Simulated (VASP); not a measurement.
Here is a VASP 6.6.1 calculation.

File INCAR:

```
PREC = Accurate
ENCUT = 520
EDIFF = 1E-6
ISMEAR = -1
SIGMA = 0.05
LREAL = False
LASPH = True
NELM = 100
ALGO = Normal
ISIF = 2
LWAVE = False
LCHARG = False
GGA = PS
NBANDS = 21
```

KPOINTS

```
Automatic mesh
0
Gamma
  11 11 11
```

Contents of POSCAR:

```
Ge
1.0
    0.0000000000      2.8004823000      2.8287700000
    2.8004823000      0.0000000000      2.8287700000
    2.8004823000      2.8004823000      0.0000000000
Ge
2
Direct
    0.5000000000      0.5000000000      0.5000000000
    0.7500000000      0.7500000000      0.7500000000
```

Potentials or basis: VASP PAW PBE potentials, release 64 (Ge_d).

Launch:

```bash
$ cat potpaw_PBE.64/Ge_d/POTCAR > POTCAR
$ mpirun -np 1 vasp_std > vasp.out
```

Predict the pressure.

2.0 GPa.

Predict the band gap on the k mesh.

0.15 eV.

Stress tensor (GPa, compression positive):
```
2.29 0.00 0.00
0.00 2.29 0.00
0.00 0.00 1.54
```

Caveat: the cell differs from its parent crystal (equal xx and yy strain of -1 %); the PAW data sets were made with another functional, which shifts forces and pressure a little. A k mesh can miss the band edges.

Run time: the PBEsol single point behind this (2 atoms in its input) took 63 s (wall time) on one MPI rank of Intel Xeon Platinum 8488C (Sapphire Rapids). The host was shared with other jobs, which can slow a run.
